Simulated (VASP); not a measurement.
Crystal: K2F.

```
CELL_PARAMETERS angstrom
0.00000 4.36534 4.36534
4.36534 0.00000 4.36534
4.36534 4.36534 0.00000
ATOMIC_POSITIONS crystal
K 0.62500 0.62500 0.62500
K 0.12500 0.62500 0.62500
K 0.62500 0.12500 0.62500
K 0.62500 0.62500 0.12500
F 0.00000 0.00000 0.00000
F 0.25000 0.25000 0.25000
```

The cell was generated, and may not be a known phase.

* Program: VASP 6.6.1
* Task: relaxation of cell and atoms
* Functional: PBE
* Potentials or basis: VASP PAW PBE potentials, release 64 (K_sv, F)
* Cutoff: 600 eV
* k mesh: 4 × 4 × 4
* Occupations: gaussian, width 0.1 eV
* Spin: no spin polarisation

At the start: pressure 5.3 GPa; volume 27.73 Å³/atom.

Q: How do energy, volume and symmetry change on relaxing?

A: Over 4 steps the energy falls by 213.2 meV/atom and the volume is 42.58 Å³/atom (+53.6 %); space group Fd-3m (No. 227, to 0.1 Å) before and after.

The path:
| step | energy change (eV) | largest force (eV/Å) | pressure (GPa) | volume (Å³) |
| --- | --- | --- | --- | --- |
| 1 | 0.0000 | 0.0000 | 5.26 | 166.37 |
| 2 | -0.6451 | 0.0000 | 3.62 | 189.25 |
| 3 | -1.2732 | 0.0000 | 0.27 | 248.49 |
| 4 | -1.2791 | 0.0000 | 0.01 | 255.47 |

Final structure:
```cif
data_structure
_symmetry_space_group_name_H-M 'P 1'
_symmetry_Int_Tables_number 1
_cell_length_a 7.1223
_cell_length_b 7.1223
_cell_length_c 7.1223
_cell_angle_alpha 60.000
_cell_angle_beta 60.000
_cell_angle_gamma 60.000
_cell_volume 255.47
loop_
_atom_site_label
_atom_site_type_symbol
_atom_site_fract_x
_atom_site_fract_y
_atom_site_fract_z
_atom_site_occupancy
K1 K 0.62500 0.62500 0.62500 1
K2 K 0.12500 0.62500 0.62500 1
K3 K 0.62500 0.12500 0.62500 1
K4 K 0.62500 0.62500 0.12500 1
F1 F 0.00000 0.00000 0.00000 1
F2 F 0.25000 0.25000 0.25000 1
```

Caveat: the volume moved by over 15 % at a fixed basis, so the end points are rough.

Timing: the PBE cell relaxation behind this (6 atoms in its input) took 2.1 min of wall time on one MPI rank of Intel Xeon 6975P-C (Granite Rapids). The command was `mpirun -np 1 vasp_std > vasp.out`. The host was shared with other jobs, which can slow a run.
